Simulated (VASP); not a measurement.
# YWF3 (Pm-3m) in VASP: single point with PBE

Aim: the single point of YWF3 with PBE.

Everything below comes from runs of VASP 6.6.1. Logs are shortened: lines on timing, memory, paths and dates and some standing lists are left out, and cuts for length are marked.

## (1) The cell of the first run

Symmetry: Pm-3m, No. 221, cubic system. The conventional cell has a = 4.064 Å, b = 4.064 Å, c = 4.064 Å, α = 90.00°, β = 90.00°, γ = 90.00°. Within 3.8 Å of Y (site symmetry m-3m) lie 12 F at 2.87 Å and 8 W at 3.52 Å. W (site symmetry m-3m) has 6 F at 2.03 Å within 2.7 Å. Within 2.7 Å of F (site symmetry 4/mmm) lie 2 W at 2.03 Å.

The cell was generated, and may not be a known phase.

## (2) Single point, PBE, collinear spin

Input file INCAR:

```
SYSTEM = YWF3
ALGO = Normal
EDIFF = 1E-6
ENCUT = 600
GGA = PE
GGA_COMPAT = .False.
ISIF = 2
ISMEAR = 0
ISPIN = 2
LASPH = .True.
LCHARG = .False.
LMAXMIX = 4
LORBIT = 11
LREAL = .False.
LWAVE = .False.
MAGMOM = 0.06 0.05 0.01 0.01 0.01
NBANDS = 35
NELM = 200
PREC = Accurate
SIGMA = 0.1
```

Input file KPOINTS:

```
k-points
0
Gamma
  4 4 4
  0 0 0
```

Input file POSCAR:

```
YWF3
1.0
    4.0636021700      0.0000000000      0.0000000000
    0.0000000000      4.0636021700      0.0000000000
    0.0000000000      0.0000000000      4.0636021700
Y W F
1 1 3
Direct
    0.0000000000      0.0000000000      0.0000000000
    0.5000000000      0.5000000000      0.5000000000
    0.5000000000      0.5000000000      0.0000000000
    0.0000000000      0.5000000000      0.5000000000
    0.5000000000      0.0000000000      0.5000000000
```

Potentials or basis: VASP PAW PBE potentials, release 64 (Y_sv, W_sv, F).

Command:

```bash
$ cat potpaw_PBE.64/Y_sv/POTCAR potpaw_PBE.64/W_sv/POTCAR potpaw_PBE.64/F/POTCAR > POTCAR
$ mpirun -np 1 vasp_std > vasp.out
```

OUTCAR:

```text
SYSTEM = YWF3
   EDIFF = 1E-6
   ENCUT = 600
   GGA = PE
   ISIF = 2
   ISMEAR = 0
   ISPIN = 2
   LASPH = .True.
   LORBIT = 11
   LREAL = .False.
   NELM = 200
   PREC = Accurate

 ion  position               nearest neighbor table
   1  0.000  0.000  0.000-   3 2.87   4 2.87   5 2.87   4 2.87   5 2.87   3 2.87   4 2.87   4 2.87
                             3 2.87   5 2.87   5 2.87   3 2.87   2 3.52   2 3.52   2 3.52   2 3.52
   2  0.500  0.500  0.500-   3 2.03   4 2.03   5 2.03   3 2.03   5 2.03   4 2.03   1 3.52   1 3.52
                             1 3.52   1 3.52   1 3.52   1 3.52   1 3.52   1 3.52
   3  0.500  0.500  0.000-   2 2.03   2 2.03   1 2.87   1 2.87   1 2.87   1 2.87
   4  0.000  0.500  0.500-   2 2.03   2 2.03   1 2.87   1 2.87   1 2.87   1 2.87
   5  0.500  0.000  0.500-   2 2.03   2 2.03   1 2.87   1 2.87   1 2.87   1 2.87

  LATTYP: Found a simple cubic cell.
 ALAT       =     4.0636021700

  Lattice vectors:

 A1 = (   4.0636021700,   0.0000000000,   0.0000000000)
 A2 = (   0.0000000000,   4.0636021700,   0.0000000000)
 A3 = (   0.0000000000,   0.0000000000,   4.0636021700)

Analysis of symmetry for initial positions (statically):
=====================================================================
 Subroutine PRICEL returns:
 Original cell was already a primitive cell.

 Routine SETGRP: Setting up the symmetry group for a
 simple cubic supercell.

 Subroutine GETGRP returns: Found 48 space group operations
 (whereof 48 operations were pure point group operations)
 out of a pool of 48 trial point group operations.

The static configuration has the point symmetry O_h .

Analysis of symmetry for dynamics (positions and initial velocities):
=====================================================================
 Subroutine PRICEL returns:
 Original cell was already a primitive cell.

 Routine SETGRP: Setting up the symmetry group for a
 simple cubic supercell.

 Subroutine GETGRP returns: Found 48 space group operations
 (whereof 48 operations were pure point group operations)
 out of a pool of 48 trial point group operations.

The dynamic configuration has the point symmetry O_h .

Analysis of structural, dynamic, and magnetic symmetry:
=====================================================================
 Subroutine PRICEL returns:
 Original cell was already a primitive cell.

 Routine SETGRP: Setting up the symmetry group for a
 simple cubic supercell.

 Subroutine GETGRP returns: Found 48 space group operations
[... 125 lines left out ...]
 spin polarized calculation
 Gauss-broadening in eV      SIGMA  =   0.10
  energy-cutoff  :      600.00
  volume of cell :       67.10
 maximum number of plane-waves:      2272
   NGX = 17   NGY = 17   NGZ = 17

 number of electron      46.0000044 magnetization       0.2485901

 Free energy of the ion-electron system (eV)
  ---------------------------------------------------
  ext. energy  EPLUGINS =         0.00000000
  ---------------------------------------------------
  free energy    TOTEN  =       -28.37387524 eV

  energy without entropy =      -28.34417315  energy(sigma->0) =      -28.35902420

 E-fermi :   7.7310     XC(G=0): -11.2276

 val. band max:        7.7209736952   @ k =   0.5000   0.5000   0.2500
 cond. band min:       7.7368289458   @ k =   0.5000   0.2500   0.2500
 fundamental gap:      0.0158552507
 Fermi energy:         7.7310299938

 spin component 1

 k-point     1 :       0.0000    0.0000    0.0000
  band No.  band energies     occupation
      1     -67.1035      1.00000
      2     -36.6831      1.00000
      3     -31.5510      1.00000
      4     -31.5510      1.00000
      5     -31.5510      1.00000
      6     -20.4761      1.00000
[... 369 lines left out ...]
     34      13.9613      0.00000
     35      14.7160      0.00000
 Fermi energy:         7.7310299938

 spin component 2

 k-point     1 :       0.0000    0.0000    0.0000
  band No.  band energies     occupation
      1     -67.0638      1.00000
      2     -36.6473      1.00000
      3     -31.4982      1.00000
      4     -31.4982      1.00000
      5     -31.4981      1.00000
      6     -20.4560      1.00000
[... 369 lines left out ...]
     34      14.0154      0.00000
     35      14.7953      0.00000

------------------------ aborting loop because EDIFF is reached ----------------------------------------

  FORCE on cell =-STRESS in cart. coord.  units (eV):
  Direction    XX          YY          ZZ          XY          YZ          ZX
  --------------------------------------------------------------------------------------
  -------------------------------------------------------------------------------------
  Total        9.4967831      9.4967831      9.4967831      0.0000000     -0.0000000      0.0000000
  in kB      226.7532654    226.7532654    226.7532654      0.0000000     -0.0000000      0.0000000
  external PRESSURE =     226.7532654 kB  Pullay stress =       0.0000000 kB

 VOLUME and BASIS-vectors are now :
 -----------------------------------------------------------------------------
  energy-cutoff  :      600.00
  volume of cell :       67.10
      direct lattice vectors                 reciprocal lattice vectors
     4.063602170  0.000000000  0.000000000     0.246087082  0.000000000  0.000000000
     0.000000000  4.063602170  0.000000000     0.000000000  0.246087082  0.000000000
     0.000000000  0.000000000  4.063602170     0.000000000  0.000000000  0.246087082

 POSITION                                       TOTAL-FORCE (eV/Angst)
 -----------------------------------------------------------------------------------
      0.00000      0.00000      0.00000         0.000000      0.000000      0.000000
      2.03180      2.03180      2.03180         0.000000      0.000000      0.000000
      2.03180      2.03180      0.00000         0.000000      0.000000      0.000000
      0.00000      2.03180      2.03180         0.000000      0.000000      0.000000
      2.03180      0.00000      2.03180         0.000000      0.000000      0.000000
 -----------------------------------------------------------------------------------
    total drift:                                0.000000     -0.000000     -0.000000

  FREE ENERGIE OF THE ION-ELECTRON SYSTEM (eV)
  ---------------------------------------------------
  free  energy   TOTEN  =       -28.3738752450 eV

  energy  without entropy=      -28.3441731492  energy(sigma->0) =      -28.35902420

 total charge

# of ion       s       p       d       f       tot
--------------------------------------------------
    1        2.206   6.061   1.004   0.026   9.297
    2        2.230   6.221   3.641   0.000  12.093
    3        1.750   4.360   0.000   0.000   6.110
    4        1.750   4.360   0.000   0.000   6.110
    5        1.750   4.360   0.000   0.000   6.110
--------------------------------------------------
tot          9.687  25.362   4.645   0.026  39.721

 magnetization (x)

# of ion       s       p       d       f       tot
--------------------------------------------------
    1        0.006   0.004   0.063   0.000   0.074
    2        0.002   0.002   0.084   0.000   0.089
    3        0.002   0.008   0.000   0.000   0.009
    4        0.002   0.008   0.000   0.000   0.009
    5        0.002   0.008   0.000   0.000   0.009
--------------------------------------------------
tot          0.013   0.029   0.147   0.000   0.190
```

Run time: 57 s. Hardware: 1 thread of Intel Xeon (Emerald Rapids), shared host; peak memory 0.24 GiB.

What came out:

```
Free energy                                           : -28.3739 eV
Pressure                                              : 22.7 GPa
Net moment                                            : 0.25 μB per cell
Site moments                                          : Y +0.07; W +0.09; F +0.01 μB
Valence electrons inside the program's atomic spheres : Y 9.30; W 12.09; F 6.11
```

Caveat: the k points lie up to 0.39 Å⁻¹ apart; a moment this small can come from the mesh or the smearing; spin-orbit coupling is left out, which moves the levels of the heavy elements.
